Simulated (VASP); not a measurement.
# GaN (P1) in VASP: notebook

Runs on GaN. Level: PBE. Tasks: single point.

All numbers are computed with VASP 6.6.1; they aren't measurements. Logs are shortened: lines on timing, memory, paths and dates and some standing lists are left out, and cuts for length are marked.

### Step 1. The cell of the first run

The typed cell holds 2 atoms: a = 3.187 Å, b = 3.187 Å, c = 3.187 Å, α = 60.00°, β = 60.00°, γ = 60.00°.

### Step 2. Single point, PBE

Contents of INCAR:

```
  ALGO = Normal
  EDIFF = 1E-6
  ENCUT = 600
  GGA = PE
  GGA_COMPAT = False
  ISIF = 2
  ISMEAR = 0
  LASPH = True
  LCHARG = True
  LELF = True
  LREAL = False
  LVHAR = True
  LWAVE = False
  NBANDS = 16
  NELM = 120
  PREC = Accurate
  SIGMA = 0.01
```

Contents of KPOINTS:

```
k-points
0
Gamma
  5 5 5
```

Contents of POSCAR:

```
GaN
1.0
    0.0000000000      2.2535000000      2.2535000000
    2.2535000000      0.0000000000      2.2535000000
    2.2535000000      2.2535000000      0.0000000000
Ga N
1 1
Direct
    0.0000545424      0.0007982676      0.0011370782
    0.7497285151      0.7460263458      0.7443397625
```

Potentials or basis: VASP PAW PBE potentials, release 64 (Ga_d, N).

Launch:

```sh
> cat potpaw_PBE.64/Ga_d/POTCAR potpaw_PBE.64/N/POTCAR > POTCAR
> mpirun -np 1 vasp_std > vasp.out
```

OUTCAR:

```text
EDIFF = 1E-6
   ENCUT = 600
   GGA = PE
   ISIF = 2
   ISMEAR = 0
   LASPH = True
   LREAL = False
   NELM = 120
   PREC = Accurate

 ion  position               nearest neighbor table
   1  0.000  0.001  0.001-   2 1.93   2 1.94   2 1.95   2 1.98
   2  0.750  0.746  0.744-   1 1.93   1 1.94   1 1.95   1 1.98

  LATTYP: Found a face centered cubic cell.
 ALAT       =     4.5070000000

  Lattice vectors:

 A1 = (   0.0000000000,   2.2535000000,   2.2535000000)
 A2 = (   2.2535000000,   0.0000000000,   2.2535000000)
 A3 = (   2.2535000000,   2.2535000000,   0.0000000000)

Analysis of symmetry for initial positions (statically):
=====================================================================
 Subroutine PRICEL returns:
 Original cell was already a primitive cell.

 Routine SETGRP: Setting up the symmetry group for a
 face centered cubic supercell.

 Subroutine GETGRP returns: Found  1 space group operations
 (whereof  1 operations were pure point group operations)
 out of a pool of 48 trial point group operations.

The static configuration has the point symmetry C_1 .

Analysis of symmetry for dynamics (positions and initial velocities):
=====================================================================
 Subroutine PRICEL returns:
 Original cell was already a primitive cell.

 Routine SETGRP: Setting up the symmetry group for a
 face centered cubic supercell.

 Subroutine GETGRP returns: Found  1 space group operations
 (whereof  1 operations were pure point group operations)
 out of a pool of 48 trial point group operations.

The dynamic configuration has the point symmetry C_1 .

 Subroutine INISYM returns: Found  1 space group operations
 (whereof  1 operations are pure point group operations),
 and found     1 'primitive' translations

----------------------------------------------------------------------------------------

                                     Primitive cell

  volume of cell :      22.8877

  direct lattice vectors                    reciprocal lattice vectors
     0.000000000  2.253500000  2.253500000    -0.221877080  0.221877080  0.221877080
     2.253500000  0.000000000  2.253500000     0.221877080 -0.221877080  0.221877080
     2.253500000  2.253500000  0.000000000     0.221877080  0.221877080 -0.221877080

  length of vectors
     3.186930263  3.186930263  3.186930263     0.384302376  0.384302376  0.384302376

  position of ions in fractional coordinates (direct lattice)
     0.000054542  0.000798268  0.001137078
     0.749728515  0.746026346  0.744339762

  ion indices of the primitive-cell ions
   primitive index   ion index
                 1           1
                 2           2

----------------------------------------------------------------------------------------

 KPOINTS: k-points

Automatic generation of k-mesh.
 Grid dimensions read from file:
 generate k-points for:    5    5    5

 Generating k-lattice:

  Cartesian coordinates                     Fractional coordinates (reciprocal lattice)
    -0.044375416  0.044375416  0.044375416     0.200000000  0.000000000  0.000000000
     0.044375416 -0.044375416  0.044375416     0.000000000  0.200000000  0.000000000
     0.044375416  0.044375416 -0.044375416     0.000000000  0.000000000  0.200000000

  Length of vectors
     0.076860475  0.076860475  0.076860475

  Shift w.r.t. Gamma in fractional coordinates (k-lattice)
     0.000000000  0.000000000  0.000000000

 Subroutine IBZKPT returns following result:
 ===========================================

 Found     63 irreducible k-points:

 Following reciprocal coordinates:
            Coordinates               Weight
  0.000000  0.000000  0.000000      1.000000
  0.200000  0.000000  0.000000      2.000000
  0.000000  0.200000  0.000000      2.000000
  0.000000  0.000000  0.200000      2.000000
  0.200000  0.200000  0.200000      2.000000
  0.400000  0.000000  0.000000      2.000000
[... 16 lines left out ...]
  0.200000  0.400000  0.400000      2.000000
  0.400000  0.000000  0.200000      2.000000
 [... further k-points ...]
   k-points           NKPTS =     63   k-points in BZ     NKDIM =     63   number of bands    NBANDS=     16
   number of dos      NEDOS =    301   number of ions     NIONS =      2
   total plane-waves  NPLWV =  21952
   dimension x,y,z NGX =    28 NGY =   28 NGZ =   28
   dimension x,y,z NGXF=    56 NGYF=   56 NGZF=   56
   ions per type =               1   1
   NGX,Y,Z   is equivalent  to a cutoff of  14.61, 14.61, 14.61 a.u.
   NGXF,Y,Z  is equivalent  to a cutoff of  29.21, 29.21, 29.21 a.u.
 SYSTEM =  unknown system
   PREC   = accura    normal or accurate (medium, high low for compatibility)
   ISTART =      0    job   : 0-new  1-cont  2-samecut
   ICHARG =      2    charge: 1-file 2-atom 10-const
   ISPIN  =      1    spin polarized calculation?
   LNONCOLLINEAR =      F non collinear calculations
   LSORBIT =      F    spin-orbit coupling
   LASPH  =      T    aspherical Exc in radial PAW
   ENCUT  =  600.0 eV  44.10 Ry    6.64 a.u.   6.37  6.37  6.37*2*pi/ulx,y,z
   NELM   =    120;   NELMIN=  2; NELMDL= -5     # of ELM steps
   EDIFF  = 0.1E-05   stopping-criterion for ELM
   LREAL  =      F    real-space projection
   EDIFFG = 0.1E-04   stopping-criterion for IOM
   NSW    =      0    number of steps for IOM
   IBRION =     -1    ionic relax: 0-MD 1-quasi-New 2-CG
   NFREE  =      0    steps in history (QN), initial steepest desc. (CG)
   ISIF   =      2    stress and relaxation
   ISYM   =      2    0-nonsym 1-usesym 2-fastsym
   POTIM  = 0.5000    time-step for ionic-motion
   TEBEG  =    0.0;   TEEND  =   0.0 temperature during run
   PSTRESS=    0.0 pullay stress
   NELECT =      18.0000    total number of electrons
   NUPDOWN=      -1.0000    fix difference up-down
   EMIN   =  10.00;   EMAX   =-10.00  energy-range for DOS
   EFERMI =   0.00;   METHOD = LEGACY
   ISMEAR =     0;   SIGMA  =   0.01  broadening in eV -4-tet -1-fermi 0-gaus
   EFERMI_NEDOS =   21; number of points for ismear=-14 and -15
   IALGO  =     38    algorithm
   IMIX   =      4    mixing-type and parameters
     AMIX     =   0.40;   BMIX     =  1.00
     AMIX_MAG =   1.60;   BMIX_MAG =  1.00
  volume/ion in A,a.u.               =      11.44        77.23
  Fermi-wavevector in a.u.,A,eV,Ry     =   1.511117  2.855597 31.068560  2.283475
  Thomas-Fermi vector in A             =   2.621217
   LORBIT       =      0    0 simple, 1 ext, 2 COOP (PROOUT), +10 PAW based schemes
   GGA     = PE    functional components
   LHFCALC =     F    Hartree Fock is set to
   AEXX    =    0.0000 exact exchange contribution
   IVDW    =     0    specifies the selected vdW correction
   LEPSILON=     F    determine dielectric tensor
   LRPA    =     F    only Hartree local field effects (RPA)
 non-spin polarized calculation
 Gauss-broadening in eV      SIGMA  =   0.01
  energy-cutoff  :      600.00
  volume of cell :       22.89
 maximum number of plane-waves:       785
 NGX is ok and might be reduce to    28

 number of electron      18.0000004 magnetization

 Free energy of the ion-electron system (eV)
  ---------------------------------------------------
  ext. energy  EPLUGINS =         0.00000000
  ---------------------------------------------------
  free energy    TOTEN  =       -12.12241771 eV

  energy without entropy =      -12.12241771  energy(sigma->0) =      -12.12241771

 E-fermi :   5.4057     XC(G=0): -11.6636

 val. band max:        5.3647943883   @ k =   0.0000   0.0000   0.0000
 cond. band min:       7.0146853795   @ k =   0.0000   0.0000   0.0000
 fundamental gap:      1.6498909912
 Fermi energy:         5.4057176481

 k-point     1 :       0.0000    0.0000    0.0000
  band No.  band energies     occupation
      1     -10.6460      2.00000
      2      -8.1706      2.00000
      3      -8.1649      2.00000
      4      -8.1497      2.00000
      5      -7.8437      2.00000
      6      -7.8433      2.00000
[... 8 lines left out ...]
     15      24.0540      0.00000
     16      24.1717      0.00000

 k-point     2 :       0.2000    0.0000    0.0000
  band No.  band energies     occupation
      1     -10.2590      2.00000
      2      -8.1234      2.00000
      3      -8.1130      2.00000
      4      -7.9561      2.00000
      5      -7.8441      2.00000
      6      -7.8430      2.00000
[... 8 lines left out ...]
     15      22.0460      0.00000
     16      22.0950      0.00000

 k-point     3 :       0.0000    0.2000    0.0000
  band No.  band energies     occupation
      1     -10.2561      2.00000
      2      -8.1205      2.00000
      3      -8.1104      2.00000
      4      -7.9617      2.00000
      5      -7.8438      2.00000
      6      -7.8431      2.00000
[... 8 lines left out ...]
     15      22.0252      0.00000
     16      22.0693      0.00000

 k-point     4 :       0.0000    0.0000    0.2000
  band No.  band energies     occupation
      1     -10.2548      2.00000
      2      -8.1184      2.00000
      3      -8.1098      2.00000
      4      -7.9644      2.00000
      5      -7.8437      2.00000
      6      -7.8432      2.00000
[... 8 lines left out ...]
     15      22.0160      0.00000
     16      22.0569      0.00000
[... 324 lines left out ...]
 k-point    22 :      -0.2000    0.2000   -0.2000
  band No.  band energies     occupation
      1      -9.7445      2.00000
      2      -8.0443      2.00000
      3      -8.0041      2.00000
      4      -7.9203      2.00000
      5      -7.7896      2.00000
      6      -7.0683      2.00000
[... 8 lines left out ...]
     15      25.6078      0.00000
     16      26.0875      0.00000

 k-point    23 :       0.2000    0.4000    0.4000
  band No.  band energies     occupation
      1      -9.7561      2.00000
      2      -8.0519      2.00000
      3      -8.0103      2.00000
      4      -7.9271      2.00000
      5      -7.7934      2.00000
      6      -7.0607      2.00000
[... 8 lines left out ...]
     15      25.5088      0.00000
     16      26.2621      0.00000

 k-point    24 :       0.4000    0.0000    0.2000
  band No.  band energies     occupation
      1      -9.7476      2.00000
      2      -8.0553      2.00000
      3      -8.0002      2.00000
      4      -7.9282      2.00000
      5      -7.7922      2.00000
      6      -7.0614      2.00000
[... 8 lines left out ...]
     15      25.5621      0.00000
     16      26.2321      0.00000

 [... further k-points ...]

------------------------ aborting loop because EDIFF is reached ----------------------------------------

  FORCE on cell =-STRESS in cart. coord.  units (eV):
  Direction    XX          YY          ZZ          XY          YZ          ZX
  --------------------------------------------------------------------------------------
  -------------------------------------------------------------------------------------
  Total        0.7032550      0.7113821      0.7138238     -0.0813098     -0.2127553     -0.1242403
  in kB       49.2289655     49.7978806     49.9688001     -5.6918143    -14.8932112     -8.6970169
  external PRESSURE =      49.6652154 kB  Pullay stress =       0.0000000 kB

 VOLUME and BASIS-vectors are now :
 -----------------------------------------------------------------------------
  energy-cutoff  :      600.00
  volume of cell :       22.89
      direct lattice vectors                 reciprocal lattice vectors
     0.000000000  2.253500000  2.253500000    -0.221877080  0.221877080  0.221877080
     2.253500000  0.000000000  2.253500000     0.221877080 -0.221877080  0.221877080
     2.253500000  2.253500000  0.000000000     0.221877080  0.221877080 -0.221877080

 POSITION                                       TOTAL-FORCE (eV/Angst)
 -----------------------------------------------------------------------------------
      0.00436      0.00269      0.00192        -0.309797     -0.181229     -0.118835
      3.35854      3.36688      3.37068         0.309797      0.181229      0.118835
 -----------------------------------------------------------------------------------
    total drift:                               -0.000091     -0.000083     -0.000051

  FREE ENERGIE OF THE ION-ELECTRON SYSTEM (eV)
  ---------------------------------------------------
  free  energy   TOTEN  =       -12.1224177106 eV

  energy  without entropy=      -12.1224177106  energy(sigma->0) =      -12.12241771
```

Run time: 36 s. Hardware: 1 thread of Intel Xeon 8481C, shared host; peak memory 0.17 GiB.

Results:

```yaml
Free_energy: -12.1224 eV
Pressure: 5.0 GPa
Largest_force: 0.378 eV/Å
Band_gap_on_the_k_mesh: 1.65 eV
```

Forces on the atoms (eV/Å):
```
Ga  -0.310 -0.181 -0.119
N    0.310  0.181  0.119
```

Levels at points of the mesh, in eV from the valence-band top:
```csv
k point,band 5,band 6,band 7,band 8,band 9,band 10,band 11,band 12,band 13,band 14
"(0.00, 0.00, 0.00)",-13.21,-13.21,-0.12,-0.09,0.00,1.65,10.17,10.24,10.27,17.52
```

Caveat: the k points lie up to 0.48 Å⁻¹ apart.

### Step 3. Single point, PBE

Contents of INCAR:

```
ALGO = Normal
EDIFF = 1E-6
ENCUT = 600
GGA = PE
GGA_COMPAT = F
ISIF = 2
ISMEAR = 0
LASPH = T
LCHARG = F
LREAL = F
LWAVE = F
NBANDS = 16
NELM = 120
PREC = Accurate
SIGMA = 0.01
```

KPOINTS is that of step 2.

Contents of POSCAR:

```
GaN
1.0
    0.0000000000      2.2535000000      2.2535000000
    2.2535000000      0.0000000000      2.2535000000
    2.2535000000      2.2535000000      0.0000000000
Ga N
1 1
Direct
    0.0001641383      0.0004470885      0.0005061545
    0.7491829801      0.7477743724      0.7474802519
```

Potentials or basis: VASP PAW PBE potentials, release 64 (Ga_d, N).

Launch:

```sh
> cat potpaw_PBE.64/Ga_d/POTCAR potpaw_PBE.64/N/POTCAR > POTCAR
> mpirun -np 1 vasp_std > vasp.out
```

Run time: 29 s. Hardware: 1 thread of Intel Xeon 8481C, shared host; peak memory 0.17 GiB.

It converged, with:

```yaml
Free_energy: -12.1268 eV
Pressure: 4.9 GPa
Largest_force: 0.209 eV/Å
Band_gap_on_the_k_mesh: 1.68 eV
```

Forces on the atoms (eV/Å):
```
Ga  -0.153 -0.105 -0.095
N    0.153  0.105  0.095
```

Stress tensor (GPa, compression positive):
```
 4.89 -0.45 -0.50
-0.45  4.90 -0.74
-0.50 -0.74  4.90
```

Levels at points of the mesh, in eV from the valence-band top:
```csv
k point,band 5,band 6,band 7,band 8,band 9,band 10,band 11,band 12,band 13,band 14
"(0.00, 0.00, 0.00)",-13.18,-13.18,-0.06,-0.05,0.00,1.68,10.22,10.26,10.27,17.55
```

Caveat: the k points lie up to 0.48 Å⁻¹ apart.
